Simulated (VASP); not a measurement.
# PbF2 (Fm-3m) in VASP: a series of runs

PbF2 is run at these levels: LDA; tasks: vibrations by perturbation theory, elastic constants.

All numbers are computed with VASP 6.6.1; they aren't measurements. Logs are shortened: lines on timing, memory, paths and dates and some standing lists are left out, and cuts for length are marked.

## (1) The cell of the first run

The structure is cubic, space group Fm-3m (No. 225). Conventional cell: a = 5.927 Å, b = 5.927 Å, c = 5.927 Å, α = 90.00°, β = 90.00°, γ = 90.00°. Pb (site symmetry m-3m) has 8 F at 2.57 Å within 3.4 Å. F (site symmetry -43m) has 4 Pb at 2.57 Å and 6 F at 2.96 Å within 3.4 Å.

## (2) Vibrations by perturbation theory, LDA

INCAR reads:

```
SYSTEM = PbF2
ALGO = Normal
EDIFF = 1E-8
ENCUT = 600
GGA = CA
GGA_COMPAT = .FALSE.
IBRION = 8
ISIF = 2
ISMEAR = 0
LASPH = .TRUE.
LCHARG = .TRUE.
LEPSILON = .TRUE.
LREAL = .FALSE.
LWAVE = .FALSE.
NBANDS = 21
NELM = 120
NSW = 1
PREC = Accurate
SIGMA = 0.01
```

KPOINTS reads:

```
k-points
0
G
  6 6 6
  0 0 0
```

POSCAR reads:

```
PbF2
1.0
    0.0000000000      2.9636600000      2.9636600000
    2.9636600000      0.0000000000      2.9636600000
    2.9636600000      2.9636600000      0.0000000000
Pb F
1 2
Direct
    0.0000000000      0.0000000000      0.0000000000
    0.7500000000      0.7500000000      0.7500000000
    0.2500000000      0.2500000000      0.2500000000
```

Potentials or basis: VASP PAW LDA potentials, release 64 (Pb_d, F).

Command:

```
$ cat potpaw_LDA.64/Pb_d/POTCAR potpaw_LDA.64/F/POTCAR > POTCAR
$ mpirun -np 1 vasp_std > vasp.out
```

OUTCAR:

```text
SYSTEM = PbF2
   EDIFF = 1E-8
   ENCUT = 600
   GGA = CA
   IBRION = 8
   ISIF = 2
   ISMEAR = 0
   LASPH = .TRUE.
   LEPSILON = .TRUE.
   LREAL = .FALSE.
   NELM = 120
   NSW = 1
   PREC = Accurate

 ion  position               nearest neighbor table
   1  0.000  0.000  0.000-   2 2.57   2 2.57   2 2.57   3 2.57   3 2.57   3 2.57   3 2.57   2 2.57

   2  0.750  0.750  0.750-   1 2.57   1 2.57   1 2.57   1 2.57
   3  0.250  0.250  0.250-   1 2.57   1 2.57   1 2.57   1 2.57

  LATTYP: Found a face centered cubic cell.
 ALAT       =     5.9273200000

  Lattice vectors:

 A1 = (   0.0000000000,   2.9636600000,   2.9636600000)
 A2 = (   2.9636600000,   0.0000000000,   2.9636600000)
 A3 = (   2.9636600000,   2.9636600000,   0.0000000000)

Analysis of symmetry for initial positions (statically):
=====================================================================
 Subroutine PRICEL returns:
 Original cell was already a primitive cell.

 Routine SETGRP: Setting up the symmetry group for a
 face centered cubic supercell.

 Subroutine GETGRP returns: Found 48 space group operations
 (whereof 48 operations were pure point group operations)
 out of a pool of 48 trial point group operations.

The static configuration has the point symmetry O_h .

Analysis of symmetry for dynamics (positions and initial velocities):
=====================================================================
 Subroutine PRICEL returns:
 Original cell was already a primitive cell.

 Routine SETGRP: Setting up the symmetry group for a
 face centered cubic supercell.

 Subroutine GETGRP returns: Found 48 space group operations
 (whereof 48 operations were pure point group operations)
 out of a pool of 48 trial point group operations.

The dynamic configuration has the point symmetry O_h .

 Subroutine INISYM returns: Found 48 space group operations
 (whereof 48 operations are pure point group operations),
 and found     1 'primitive' translations

----------------------------------------------------------------------------------------

                                     Primitive cell

  volume of cell :      52.0613

  direct lattice vectors                    reciprocal lattice vectors
     0.000000000  2.963660000  2.963660000    -0.168710311  0.168710311  0.168710311
     2.963660000  0.000000000  2.963660000     0.168710311 -0.168710311  0.168710311
     2.963660000  2.963660000  0.000000000     0.168710311  0.168710311 -0.168710311

  length of vectors
     4.191248166  4.191248166  4.191248166     0.292214830  0.292214830  0.292214830

  position of ions in fractional coordinates (direct lattice)
     0.000000000  0.000000000  0.000000000
     0.750000000  0.750000000  0.750000000
     0.250000000  0.250000000  0.250000000

  ion indices of the primitive-cell ions
   primitive index   ion index
                 1           1
                 2           2
                 3           3

----------------------------------------------------------------------------------------

 KPOINTS: k-points
[... 543 lines left out ...]

--------------------------------------- Ionic step        3  -------------------------------------------

------------------------ aborting loop because EDIFF is reached ----------------------------------------

 PIEZOELECTRIC TENSOR FIELD DIRECTION 3  (e Angst)
 -----------------------------------------------------------------------------
     0.00058  0.00000  0.00000           ( -0.00002  0.00000  0.00000)
     0.00000  0.00058 -0.00000           (  0.00000 -0.00002  0.00000)
     0.00000  0.00000 -0.00154           (  0.00000  0.00000 -0.00002)

 PIEZOELECTRIC TENSOR FIELD DIRECTION 3  (C/m^2)
 -----------------------------------------------------------------------------
     0.00018  0.00000  0.00000
     0.00000  0.00018 -0.00000
     0.00000  0.00000 -0.00048

--------------------------------------- Ionic step        4  -------------------------------------------

------------------------ aborting loop because EDIFF is reached ----------------------------------------

[... ionic steps 5 to 6 ...]

--------------------------------------- Ionic step        7  -------------------------------------------

 Free energy of the ion-electron system (eV)
  ---------------------------------------------------
  ---------------------------------------------------
  free energy    TOTEN  =        -0.52930833 eV

  energy without entropy =       -0.52930833

------------------------ aborting loop because EDIFF is reached ----------------------------------------

 INTERNAL STRAIN TENSOR  FOR ION    2  DIRECTION 1   (eV/Angst):
 -----------------------------------------------------------------------------
     0.01904  0.00000  0.00000
     0.00000 -0.00992  2.11602
     0.00000  2.11602 -0.00992

 MACROSCOPIC STATIC DIELECTRIC TENSOR (including local field effects in DFT)
 ------------------------------------------------------
           3.400687    -0.000000     0.000000
          -0.000000     3.400687    -0.000000
          -0.000000     0.000000     3.400687
 ------------------------------------------------------

 PIEZOELECTRIC TENSOR (including local field effects)  for field in x, y, z        (e  Angst)
          XX          YY          ZZ          XY          YZ          ZX
  --------------------------------------------------------------------------------
  x     0.00000     0.00000     0.00000     0.00000     0.00000     0.00000
  y     0.00000     0.00000     0.00000     0.00000     0.00000     0.00000
  z     0.00000     0.00000     0.00000     0.00000     0.00000     0.00000

 PIEZOELECTRIC TENSOR (including local field effects)  for field in x, y, z        (C/m^2)
          XX          YY          ZZ          XY          YZ          ZX
  --------------------------------------------------------------------------------
  x     0.00000     0.00000     0.00000     0.00000     0.00000     0.00000
  y     0.00000     0.00000     0.00000     0.00000     0.00000     0.00000
  z     0.00000     0.00000     0.00000     0.00000     0.00000     0.00000

 BORN EFFECTIVE CHARGES (including local field effects) (in |e|, cummulative output)
 ---------------------------------------------------------------------------------
 ion    1
    1     3.19448     0.00000     0.00000
    2     0.00000     3.19448     0.00000
    3     0.00000     0.00000     3.19448
 ion    2
    1    -1.59724     0.00000     0.00000
    2     0.00000    -1.59724     0.00000
    3     0.00000     0.00000    -1.59724
 ion    3
    1    -1.59724     0.00000     0.00000
    2     0.00000    -1.59724     0.00000
    3     0.00000     0.00000    -1.59724

 INTERNAL STRAIN TENSOR FOR ION    3 for displacements in x,y,z  (eV/Angst):
          X           Y           Z          XY          YZ          ZX
  --------------------------------------------------------------------------------
  x     0.00000     0.00000     0.00000     0.00000    -2.11602     0.00000
  y    -0.00000     0.00000    -0.00000     0.00000     0.00000    -2.11602
  z    -0.00000    -0.00000     0.00000    -2.11602     0.00000     0.00000

 SECOND DERIVATIVES (NOT SYMMETRIZED)
 ------------------------------------
               1X          1Y          1Z          2X          2Y          2Z          3X          3Y          3Z
  1X    -0.971939    0.000000    0.000000    0.485969    0.000000    0.000000    0.485969    0.000000    0.000000
  1Y     0.000000   -0.971939    0.000000    0.000000    0.485969    0.000000    0.000000    0.485969    0.000000
  1Z     0.000000    0.000000   -0.971939    0.000000    0.000000    0.485969    0.000000    0.000000    0.485969
  2X     0.482812    0.000000    0.000000   -2.160295    0.000000    0.000000    1.677483    0.000000    0.000000
  2Y     0.000000    0.482812   -0.000000    0.000000   -2.160295    0.000000    0.000000    1.677483    0.000000
  2Z     0.000000   -0.000000    0.482812    0.000000    0.000000   -2.160295    0.000000    0.000000    1.677483
  3X     0.482812    0.000000    0.000000    1.677483    0.000000    0.000000   -2.160295    0.000000    0.000000
  3Y     0.000000    0.482812   -0.000000    0.000000    1.677483    0.000000    0.000000   -2.160295    0.000000
  3Z     0.000000   -0.000000    0.482812    0.000000    0.000000    1.677483    0.000000    0.000000   -2.160295

 Eigenvectors and eigenvalues of the dynamical matrix
 ----------------------------------------------------

   1 f  =    7.026461 THz    44.148559 2PiTHz  234.377524 cm-1    29.059096 meV
             X         Y         Z           dx          dy          dz
      0.000000  0.000000  0.000000     0.000000   -0.000000   -0.000000
      4.445490  4.445490  4.445490     0.006601    0.707076   -0.000000
      1.481830  1.481830  1.481830    -0.006601   -0.707076    0.000000
[... 43 lines left out ...]
   9 f/i=    0.003206 THz     0.020145 2PiTHz    0.106948 cm-1     0.013260 meV
             X         Y         Z           dx          dy          dz
      0.000000  0.000000  0.000000     0.749174    0.531757    0.012427
      4.445490  4.445490  4.445490     0.227593    0.161544    0.003775
      1.481830  1.481830  1.481830     0.227593    0.161544    0.003775

--------------------------------------------------------------------------------------------------------

 MACROSCOPIC STATIC DIELECTRIC TENSOR IONIC CONTRIBUTION
 ------------------------------------------------------
          36.572197     0.000000     0.000000
           0.000000    36.572197    -0.000000
           0.000000    -0.000000    36.572197
 ------------------------------------------------------

 ELASTIC MODULI CONTR FROM IONIC RELAXATION (kBar)
 Direction    XX          YY          ZZ          XY          YZ          ZX
 --------------------------------------------------------------------------------
 XX          -0.0000     -0.0000     -0.0000     -0.0000     -0.0000     -0.0000
 YY          -0.0000     -0.0000     -0.0000     -0.0000      0.0000      0.0000
 ZZ          -0.0000     -0.0000     -0.0000     -0.0000      0.0000     -0.0000
 XY          -0.0000     -0.0000     -0.0000    -71.8100      0.0000     -0.0000
 YZ          -0.0000      0.0000      0.0000      0.0000    -71.8100     -0.0000
 ZX          -0.0000      0.0000     -0.0000     -0.0000     -0.0000    -71.8100
 --------------------------------------------------------------------------------

 PIEZOELECTRIC TENSOR IONIC CONTR  for field in x, y, z        (C/m^2)
          XX          YY          ZZ          XY          YZ          ZX
  --------------------------------------------------------------------------------
  x     0.00000     0.00000     0.00000     0.00000    -0.00000     0.00000
  y     0.00000    -0.00000     0.00000     0.00000     0.00000     0.00000
  z     0.00000     0.00000     0.00000     0.00000    -0.00000     0.00000
```

Wall time 12 min (1 thread of AMD EPYC 7R43 (Zen 3), shared host); peak memory 0.32 GiB.

What came out:

| Item | Value |
| --- | --- |
| Electronic dielectric tensor (diagonal) | 3.40 |
| Born charges (mean of the diagonal) | Pb +3.19; F -1.60 e |
| Highest phonon frequency at Γ, LO-TO splitting left out | 234 cm⁻¹ |

Phonon frequencies in cm⁻¹ (negative: imaginary):
```tsv
q point	frequencies
(0.000, 0.000, 0.000)	0 0 0 90 90 90 234 234 234
```

Electronic dielectric tensor:
```
3.40 0.00 0.00
0.00 3.40 0.00
0.00 0.00 3.40
```

Born effective charge tensors (e):
atom 1, Pb
```
3.19 0.00 0.00
0.00 3.19 0.00
0.00 0.00 3.19
```
atom 2, F
```
-1.60  0.00  0.00
 0.00 -1.60  0.00
 0.00  0.00 -1.60
```
atom 3, F
```
-1.60  0.00  0.00
 0.00 -1.60  0.00
 0.00  0.00 -1.60
```

Caveat: the cell stands under pressure or tension, which shifts response properties; spin-orbit coupling is left out, which moves the levels of the heavy elements.

## (3) Elastic constants, LDA

INCAR reads:

```
ALGO = Normal
EDIFF = 1E-8
ENCUT = 600
GGA = CA
GGA_COMPAT = False
IBRION = 6
ISIF = 3
ISMEAR = 0
LASPH = True
LCHARG = True
LREAL = False
LWAVE = False
NELM = 120
NFREE = 2
NSW = 1
POTIM = 0.015
PREC = Accurate
SIGMA = 0.01
```

KPOINTS reads:

```
k-points
0
Gamma
  6 6 6
```

POSCAR is that of step 2.

Potentials or basis: VASP PAW LDA potentials, release 64 (Pb_d, F).

Command:

```
$ cat potpaw_LDA.64/Pb_d/POTCAR potpaw_LDA.64/F/POTCAR > POTCAR
$ mpirun -np 1 vasp_std > vasp.out
```

It took 12 min on 1 thread of AMD EPYC 7R43 (Zen 3), shared host; peak memory 0.23 GiB.

Results (log left out):

* Elastic constants C11, C12, C44: 102, 47, 23 GPa
* Voigt bulk modulus: 65 GPa
* Highest phonon frequency at Γ, LO-TO splitting left out: 235 cm⁻¹

Phonon frequencies in cm⁻¹ (negative: imaginary):
| q point | frequencies |
| --- | --- |
| (0.000, 0.000, 0.000) | 0 0 0 91 91 91 235 235 235 |

Elastic tensor in Voigt notation (GPa, in the Cartesian axes of the cell as first typed):
```
102  47  47   0   0   0
 47 102  47   0   0   0
 47  47 102   0   0   0
  0   0   0  23   0   0
  0   0   0   0  23   0
  0   0   0   0   0  23
```

Clamped-ion elastic tensor (GPa):
```
102  47  47   0   0   0
 47 102  47   0   0   0
 47  47 102   0   0   0
  0   0   0  29   0   0
  0   0   0   0  29   0
  0   0   0   0   0  29
```

On the elastic constants: the cell is under a tension of 4.6 GPa (a pressure of −4.6 GPa), the mean of the first three numbers on OUTCAR's first "in kB" line. VASP's IBRION = 6 tables leave the pressure out of the nine constants of the upper-left block (C11, C12, …, C33). This is a convention, and it matters only for a stressed cell: the moduli and the test of stability need the slopes of stress against strain, which include it. So 4.6 GPa was taken from those nine, and the others, such as C44, are unchanged. That makes C11 102 GPa in place of 107, and the Voigt bulk modulus 65 GPa in place of 70.

Caveat: the cell is under stress, which shifts elastic constants; spin-orbit coupling is left out, which moves the levels of the heavy elements.
